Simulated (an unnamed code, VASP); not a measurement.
One calculation of PdPt3Se8, two programs

```xyz
12
Lattice="7.5010 0.0000 0.0000 -3.7505 6.4961 0.0000 0.0000 0.0000 6.2824" Properties=species:S:1:pos:R:3 pbc="T T T"
Pd    0.0000    0.0000    0.0000
Pt   -1.8752    3.2480    0.0000
Pt    1.8752    3.2480    0.0000
Pt    3.7505    0.0000    0.0000
Se    0.0000    4.3307    4.9737
Se    1.8802    1.0855    4.9763
Se    3.7505    4.3250    4.9763
Se    5.6208    1.0855    4.9763
Se   -1.8703    5.4105    1.3061
Se    0.0000    2.1710    1.3061
Se    1.8703    5.4105    1.3061
Se    3.7505    2.1654    1.3086
```

Alike in both runs: functional PBE; k mesh 6 × 6 × 6; occupations gaussian, width 0.02 eV; no spin polarisation.

The unnamed code relaxed the structure, and its values are those at the end. VASP's run is a single point on that final structure, the one shown.

|  | VASP | unnamed code |
| --- | --- | --- |
| version | VASP 6.6.1 | unnamed code |
| potentials or method | VASP PAW PBE potentials, release 64 (Pd, Pt, Se) | scalar-relativistic, plane waves, PAW |
| plane-wave cutoff (eV) | 520 | 420 |
| valence electrons in the cell | 88 | 200 |

```csv
,VASP,unnamed code,unnamed code less VASP
gap on the k mesh at the Fermi level (eV),0.47,0.48,+0.010
least direct gap on the mesh (eV),0.76,0.77,+0.009
pressure (GPa),0.0,0.0,+0.03
```

VASP's potentials hold 88 valence electrons a cell and the unnamed code's 200, so a difference there can come from the potentials and not from the codes.

Neither program's run includes spin-orbit coupling.

Time and hardware:

- unnamed code: 46 s of wall time on 4 threads of an Intel Xeon Platinum 8259CL (Skylake/Cascade Lake), started by `dft run input.yaml --threads 4 --pin off --max-ram 8192MiB --backend cpu --events-out ev --progress --plain --runs-dir out`.

Each time is that of a single run on a shared host, so it is rough. The unnamed code's time covers its whole relaxation, of 2 steps. The unnamed code was a development build. These times show the scale of the cost.
